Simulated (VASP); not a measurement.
The system is SrTiO3.

```
Sr Ti O
1.0
     3.91270    0.00000    0.00000
     0.00000    3.91270    0.00000
     0.00000    0.00000    3.91270
Sr Ti O
1 1 3
Direct
  0.00000 0.00000 0.00000
  0.50000 0.50000 0.50000
  0.50000 0.00000 0.50000
  0.50000 0.50000 0.00000
  0.00000 0.50000 0.50000
```

* Program: VASP 6.6.1
* Task: relaxation of cell and atoms
* Functional: LDA
* Potentials or basis: VASP PAW LDA potentials, release 64 (Sr_sv, Ti_sv, O)
* Cutoff: 600 eV
* k mesh: 6 × 6 × 6
* Occupations: gaussian, width 0.1 eV
* Spin: no spin polarisation

At the start: pressure -7.6 GPa; volume 11.98 Å³/atom.

**Question.** How do energy, volume and symmetry change on relaxing?

**Answer.** Over 3 steps the energy falls by 11.7 meV/atom and the volume is 11.50 Å³/atom (-4.0 %); space group Pm-3m (No. 221, to 0.1 Å) before and after.

The path:
```
step  energy change (eV)  largest force (eV/Å)  pressure (GPa)  volume (Å³)
   1              0.0000                0.0000           -7.60        59.90
   2              0.0084                0.0000            9.36        55.11
   3             -0.0585                0.0000           -0.07        57.52
```

Final structure:
```yaml
crystal:
  lattice:
    - [3.86011, 0.00000, 0.00000]
    - [0.00000, 3.86011, 0.00000]
    - [0.00000, 0.00000, 3.86011]
  atoms:
    - { symbol: Sr, position: [0.00000, 0.00000, 0.00000] }
    - { symbol: Ti, position: [0.50000, 0.50000, 0.50000] }
    - { symbol: O, position: [0.50000, 0.00000, 0.50000] }
    - { symbol: O, position: [0.50000, 0.50000, 0.00000] }
    - { symbol: O, position: [0.00000, 0.50000, 0.50000] }
```

The LDA cell relaxation behind this (5 atoms in its input) took 2.2 min on one MPI rank of virtual AMD Turin. The command was `mpirun -np 1 vasp_std > vasp.out`. The host was shared with other jobs, which can slow a run.
